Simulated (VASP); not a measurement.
# AlP in VASP: a series of runs, part 2 of 2

VASP 6.6.1. The steps go on from the part before.

## (4) Single point, PBE+D3(BJ) (layers slid over each other)

Input file INCAR:

```
SYSTEM = AlP
ALGO = Normal
DIPOL = 0.5 0.5 0.377
EDIFF = 1E-6
ENCUT = 400
GGA = PE
GGA_COMPAT = .False.
IDIPOL = 3
ISIF = 2
ISMEAR = 0
IVDW = 12
LASPH = .True.
LCHARG = .False.
LDIPOL = .True.
LREAL = .False.
LWAVE = .False.
NBANDS = 16
NELM = 120
NELMDL = -8
PREC = Accurate
SIGMA = 0.05
```

Input file KPOINTS:

```
k-points
0
Gamma
  9 9 1
  0 0 0
```

Input file POSCAR:

```
AlP
1.0
    3.9263056458      0.0000000000      0.0000000000
   -1.9631528229      3.4002804323      0.0000000000
    0.0000000000      0.0000000000     17.5175017991
Al P
2 2
Direct
    0.3333333333      0.6666666667      0.2573854966
    0.5000000000      1.3333333333      0.4976452635
    0.6666666667      0.3333333333      0.2568859448
    0.1666666667      1.6666666667      0.4971457117
```

Potentials or basis: VASP PAW PBE potentials, release 64 (Al, P).

On the command line:

```console
> cat potpaw_PBE.64/Al/POTCAR potpaw_PBE.64/P/POTCAR > POTCAR
> mpirun -np 1 vasp_std > vasp.out
```

OUTCAR:

```text
SYSTEM = AlP
   EDIFF = 1E-6
   ENCUT = 400
   GGA = PE
   ISIF = 2
   ISMEAR = 0
   IVDW = 12
   LASPH = .True.
   LREAL = .False.
   NELM = 120
   NELMDL = -8
   PREC = Accurate
 IVDW          = 12

 ion  position               nearest neighbor table
   1  0.333  0.667  0.257-   3 2.27   3 2.27   3 2.27
   2  0.500  0.333  0.498-   4 2.27   4 2.27   4 2.27
   3  0.667  0.333  0.257-   1 2.27   1 2.27   1 2.27
   4  0.167  0.667  0.497-   2 2.27   2 2.27   2 2.27

  LATTYP: Found a hexagonal cell.
 ALAT       =     3.9263056458
 C/A-ratio  =     4.4615736469

  Lattice vectors:

 A1 = (   3.9263056458,   0.0000000000,   0.0000000000)
 A2 = (  -1.9631528229,   3.4002804323,   0.0000000000)
 A3 = (   0.0000000000,   0.0000000000,  17.5175017991)

Analysis of symmetry for initial positions (statically):
=====================================================================
 Subroutine PRICEL returns:
 Original cell was already a primitive cell.

 Routine SETGRP: Setting up the symmetry group for a
 hexagonal supercell.

 Subroutine GETGRP returns: Found  1 space group operations
 (whereof  1 operations were pure point group operations)
 out of a pool of 24 trial point group operations.

The static configuration has the point symmetry C_1 .

Analysis of symmetry for dynamics (positions and initial velocities):
=====================================================================
 Subroutine PRICEL returns:
 Original cell was already a primitive cell.

 Routine SETGRP: Setting up the symmetry group for a
 hexagonal supercell.

 Subroutine GETGRP returns: Found  1 space group operations
 (whereof  1 operations were pure point group operations)
 out of a pool of 24 trial point group operations.

The dynamic configuration has the point symmetry C_1 .

 Subroutine INISYM returns: Found  1 space group operations
 (whereof  1 operations are pure point group operations),
 and found     1 'primitive' translations

----------------------------------------------------------------------------------------

                                     Primitive cell

  volume of cell :     233.8681

  direct lattice vectors                    reciprocal lattice vectors
     3.926305646  0.000000000  0.000000000     0.254692347  0.147046695  0.000000000
    -1.963152823  3.400280432  0.000000000     0.000000000  0.294093390  0.000000000
     0.000000000  0.000000000 17.517501799     0.000000000  0.000000000  0.057085766

  length of vectors
     3.926305646  3.926305646 17.517501799     0.294093390  0.294093390  0.057085766

  position of ions in fractional coordinates (direct lattice)
     0.333333333  0.666666667  0.257385497
     0.500000000  0.333333333  0.497645263
     0.666666667  0.333333333  0.256885945
     0.166666667  0.666666667  0.497145712

  ion indices of the primitive-cell ions
   primitive index   ion index
                 1           1
                 2           2
                 3           3
                 4           4

----------------------------------------------------------------------------------------

 KPOINTS: k-points

[... 29 lines left out ...]
  0.000000  0.222222  0.000000      2.000000
[... 16 lines left out ...]
  0.333333  0.111111  0.000000      2.000000
 -0.111111  0.444444  0.000000      2.000000
 [... further k-points ...]
   k-points           NKPTS =     41   k-points in BZ     NKDIM =     41   number of bands    NBANDS=     16
   number of dos      NEDOS =    301   number of ions     NIONS =      4
   total plane-waves  NPLWV =  94080
   dimension x,y,z NGX =    28 NGY =   28 NGZ =  120
   dimension x,y,z NGXF=    56 NGYF=   56 NGZF=  240
   ions per type =               2   2
   NGX,Y,Z   is equivalent  to a cutoff of  11.86, 11.86, 11.39 a.u.
   NGXF,Y,Z  is equivalent  to a cutoff of  23.71, 23.71, 22.78 a.u.
 SYSTEM =  AlP
   PREC   = accura    normal or accurate (medium, high low for compatibility)
   ISTART =      0    job   : 0-new  1-cont  2-samecut
   ICHARG =      2    charge: 1-file 2-atom 10-const
   ISPIN  =      1    spin polarized calculation?
   LNONCOLLINEAR =      F non collinear calculations
   LSORBIT =      F    spin-orbit coupling
   LASPH  =      T    aspherical Exc in radial PAW
   ENCUT  =  400.0 eV  29.40 Ry    5.42 a.u.   6.40  6.40 28.57*2*pi/ulx,y,z
   NELM   =    120;   NELMIN=  2; NELMDL= -8     # of ELM steps
   EDIFF  = 0.1E-05   stopping-criterion for ELM
   LREAL  =      F    real-space projection
   EDIFFG = 0.1E-04   stopping-criterion for IOM
   NSW    =      0    number of steps for IOM
   IBRION =     -1    ionic relax: 0-MD 1-quasi-New 2-CG
   NFREE  =      0    steps in history (QN), initial steepest desc. (CG)
   ISIF   =      2    stress and relaxation
   ISYM   =      2    0-nonsym 1-usesym 2-fastsym
   POTIM  = 0.5000    time-step for ionic-motion
   TEBEG  =    0.0;   TEEND  =   0.0 temperature during run
   PSTRESS=    0.0 pullay stress
   NELECT =      16.0000    total number of electrons
   NUPDOWN=      -1.0000    fix difference up-down
   EMIN   =  10.00;   EMAX   =-10.00  energy-range for DOS
   EFERMI =   0.00;   METHOD = LEGACY
   ISMEAR =     0;   SIGMA  =   0.05  broadening in eV -4-tet -1-fermi 0-gaus
   EFERMI_NEDOS =   21; number of points for ismear=-14 and -15
   IALGO  =     38    algorithm
   IMIX   =      4    mixing-type and parameters
     AMIX     =   0.40;   BMIX     =  1.00
     AMIX_MAG =   1.60;   BMIX_MAG =  1.00
  volume/ion in A,a.u.               =      58.47       394.55
  Fermi-wavevector in a.u.,A,eV,Ry     =   0.669563  1.265290  6.099682  0.448314
  Thomas-Fermi vector in A             =   1.744815
   LORBIT       =      0    0 simple, 1 ext, 2 COOP (PROOUT), +10 PAW based schemes
   GGA     = PE    functional components
   LHFCALC =     F    Hartree Fock is set to
   AEXX    =    0.0000 exact exchange contribution
   IVDW    =    12    specifies the selected vdW correction
   LEPSILON=     F    determine dielectric tensor
   LRPA    =     F    only Hartree local field effects (RPA)
 non-spin polarized calculation
 Gauss-broadening in eV      SIGMA  =   0.05
  energy-cutoff  :      400.00
  volume of cell :      233.87
 maximum number of plane-waves:      4281
 NGX is ok and might be reduce to    28
   NGX = 13   NGY = 13   NGZ = 57

 number of electron      16.0000000 magnetization

 dipolmoment           0.000000      0.000000     -0.003696 electrons x Angstroem

 Free energy of the ion-electron system (eV)
  ---------------------------------------------------
  ext. energy  EPLUGINS =         0.00000000
  ---------------------------------------------------
  free energy    TOTEN  =       -18.71025697 eV

  energy without entropy =      -18.71025697  energy(sigma->0) =      -18.71025697

 E-fermi :  -1.5589     XC(G=0):  -4.2024

 val. band max:       -1.8008245697   @ k =  -0.3333  -0.4444   0.0000
 cond. band min:       0.3307741254   @ k =   0.4444   0.4444   0.0000
 fundamental gap:      2.1315986952
 Fermi energy:        -1.5588504006

 k-point     1 :       0.0000    0.0000    0.0000
  band No.  band energies     occupation
      1     -12.5364      2.00000
      2     -12.4254      2.00000
      3      -4.2458      2.00000
      4      -3.3113      2.00000
      5      -2.8279      2.00000
      6      -2.8194      2.00000
[... 433 lines left out ...]
      3      -6.7081      2.00000
      4      -6.6501      2.00000
      5      -4.1834      2.00000
      6      -4.1161      2.00000
[... 8 lines left out ...]
     15       4.7583      0.00000
     16       5.3631      0.00000

 [... further k-points ...]

------------------------ aborting loop because EDIFF is reached ----------------------------------------

 vacuum level on the upper side and lower side of the slab       (xc-potential included)        -0.142        -0.089

 Edisp (eV)   -0.66167

 E8    (eV) :    -0.2804

  FORCE on cell =-STRESS in cart. coord.  units (eV):
  Direction    XX          YY          ZZ          XY          YZ          ZX
  --------------------------------------------------------------------------------------
  -------------------------------------------------------------------------------------
  Total      -0.06518    -0.03702    -0.77577     0.10928     0.03462     0.22200
  in kB      -0.44655    -0.25361    -5.31460     0.74865     0.23714     1.52085
  external pressure =       -2.00 kB  Pullay stress =        0.00 kB

 VOLUME and BASIS-vectors are now :
 -----------------------------------------------------------------------------
  energy-cutoff  :      400.00
  volume of cell :      233.87
      direct lattice vectors                 reciprocal lattice vectors
     3.926305646  0.000000000  0.000000000     0.254692347  0.147046695  0.000000000
    -1.963152823  3.400280432  0.000000000     0.000000000  0.294093390  0.000000000
     0.000000000  0.000000000 17.517501799     0.000000000  0.000000000  0.057085766

 POSITION                                       TOTAL-FORCE (eV/Angst)
 -----------------------------------------------------------------------------------
     -0.00000      2.26685      4.50875        -0.007245      0.007708      0.143468
      1.30877      1.13343      8.71750         0.006937     -0.007695     -0.143947
      1.96315      1.13343      4.50000        -0.045547     -0.015897      0.035757
     -0.65438      2.26685      8.70875         0.045855      0.015884     -0.035279
 -----------------------------------------------------------------------------------
    total drift:                               -0.000051     -0.000095     -0.000027

  FREE ENERGIE OF THE ION-ELECTRON SYSTEM (eV)
  ---------------------------------------------------
  free  energy   TOTEN  =       -19.3719231627 eV

  energy  without entropy=      -19.3719231627  energy(sigma->0) =      -19.37192316

 vacuum level on the upper side and lower side of the slab         3.367         3.427
```

OSZICAR:

```text
N       E                     dE             d eps       ncg     rms          rms(c)
DAV:   1     0.582665119858E+02    0.58267E+02   -0.42469E+03  1312   0.577E+02
DAV:   2    -0.127626414392E+02   -0.71029E+02   -0.63698E+02  1872   0.113E+02
DAV:   3    -0.197583027884E+02   -0.69957E+01   -0.69194E+01  1888   0.378E+01
[... 15 lines left out ...]
DAV:  19    -0.187101718046E+02   -0.10829E-03   -0.30156E-06  1832   0.696E-03    0.621E-03
DAV:  20    -0.187102442057E+02   -0.72401E-04   -0.41010E-06  1712   0.619E-03    0.238E-03
DAV:  21    -0.187102543346E+02   -0.10129E-04   -0.40086E-07  1472   0.227E-03    0.129E-03
DAV:  22    -0.187102565835E+02   -0.22489E-05   -0.10332E-07  1392   0.117E-03    0.181E-04
DAV:  23    -0.187102569724E+02   -0.38891E-06   -0.18630E-08  1480   0.584E-04
   1 F= -.19371923E+02 E0= -.19371923E+02  d E =-.476380E-13
```

Wall time 1.8 min (1 thread of Intel Xeon 8481C, shared host); peak memory 0.33 GiB.

What came out:

```
Free energy                : -19.3719 eV
Largest force              : 0.144 eV/Å
Band gap on the k mesh     : 2.13 eV (least direct gap 2.17 eV)
Dispersion energy per atom : -0.165 eV
```

Forces in eV/Å, atoms in the order of the input:
```
Al  -0.007  0.008  0.143
Al   0.007 -0.008 -0.144
P   -0.046 -0.016  0.036
P    0.046  0.016 -0.035
```

Caveat: the cell differs from its parent crystal (layers slid over each other).

## (5) The runs side by side

| cell | gap on the mesh (eV) | largest force (eV/Å) |
| --- | --- | --- |
| as given, atomic positions A | 1.85 | 0.07 |
| as given, atomic positions B | 1.92 | 0.09 |
| as given, atomic positions C | 2.13 | 0.14 |

Alike in all rows: task single point; level PBE+D3(BJ); potentials or basis VASP PAW PBE potentials, release 64 (Al, P); no spin polarisation; k mesh 9 × 9 × 1; cutoff (eV) 400; smearing gaussian 0.05 eV.

Absolute energies hang on the potentials; compare differences alone.
